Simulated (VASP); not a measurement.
The system is KSi2.

```xyz
6
Lattice="4.7423 0.0000 0.0000 0.0000 4.7836 0.0000 0.0000 0.0000 7.2683" Properties=species:S:1:pos:R:3 pbc="T T T"
K     2.3711    0.0000    5.4512
K     2.3711    0.0000    1.8171
Si    1.5808    1.8287    7.0096
Si    3.1615    2.9550    7.0096
Si    1.5808    2.9550    3.3754
Si    3.1615    1.8287    3.3754
```

The cell was generated, and may not be a known phase.

```yaml
Program: VASP 6.6.1
Task: relaxation of cell and atoms
Functional: PBE
Potentials_or_basis: VASP PAW PBE potentials, release 64 (K_sv, Si)
Cutoff: 600 eV
k_mesh: 4 × 4 × 4
Occupations: gaussian, width 0.1 eV
Spin: no spin polarisation
```

At the start: pressure 18.2 GPa; volume 27.48 Å³/atom.

**Question.** Where does the relaxation end?

**Answer.** Over 36 steps the energy falls by 1291.4 meV/atom and the volume is 32.57 Å³/atom (+18.5 %); space group Pcc2 (No. 27, to 0.1 Å) before, Pccm (No. 49, to 0.1 Å).

Step by step:
```
step  energy change (eV)  largest force (eV/Å)  pressure (GPa)  volume (Å³)
   1              0.0000                6.2666           18.20       164.88
   2             -2.9386                1.6933           -3.58       250.69
   3             -3.6779                2.1009            0.16       208.76
   4             -4.9366                1.3417           -0.93       217.28
   5             -5.8768                1.9943           -0.50       228.12
   6             -5.9115                2.5979           -0.01       230.27
   7             -6.6843                1.3696           -1.24       237.92
   8             -6.7648                0.7480           -1.38       240.44
   9             -6.7660                0.6712           -1.39       240.76
  10             -6.9549                0.3344           -1.30       230.69
  11             -7.1427                0.5160           -0.68       214.40
  12             -6.8946                1.7888            2.44       183.21
  13             -7.1638                0.7938           -0.18       207.88
  14             -7.2286                0.2714            0.40       198.40
  15             -7.2327                0.0684            0.25       200.25
  16             -7.2515                0.0896            0.37       200.76
  17             -7.2919                0.2800            0.49       202.02
  18             -7.3992                0.6704            0.32       203.40
  19             -7.2978                1.3979            2.11       201.82
  20             -7.4399                0.8465            0.76       203.51
  21             -7.4412                0.9349            1.00       203.39
  22             -7.4465                0.9348            0.97       203.70
  23             -7.4602                0.9351            0.89       204.62
  24             -7.4778                0.9390            0.74       206.38
  25             -7.4723                0.9550            0.46       209.54
  26             -7.4809                0.9468            0.63       207.59
  27             -7.5034                0.8761            0.43       208.07
  28             -7.5543                0.6694           -0.13       209.50
  29             -7.5868                0.2852           -1.11       212.37
  30             -7.6130                0.2315           -1.04       211.12
  31             -7.6719                0.0970           -0.83       207.39
  32             -7.7299                0.1621           -0.51       200.01
  33             -7.7349                0.2788           -0.42       197.01
  34             -7.7469                0.0920            0.19       194.76
  35             -7.7472                0.0938            0.11       195.05
  36             -7.7485                0.0387            0.03       195.41
```

Final structure:
```
K Si
1.0
     3.84311    0.00000    0.00000
     0.00000    4.73500    0.00000
     0.00000    0.00000   10.73829
K Si
2 4
Direct
  0.50000 0.00000 0.72740
  0.50000 0.00000 0.22740
  0.24736 0.37347 0.97571
  0.75264 0.62653 0.97571
  0.24736 0.62653 0.47571
  0.75264 0.37347 0.47571
```

Caveat: the volume moved by over 15 % at a fixed basis, so the end points are rough.

Time and hardware: the PBE cell relaxation behind this (6 atoms in its input) took 81 min of wall time on one MPI rank of Intel Xeon 8259CL. Launch command: `mpirun -np 1 vasp_std > vasp.out`. The host was shared, so the time is rough.
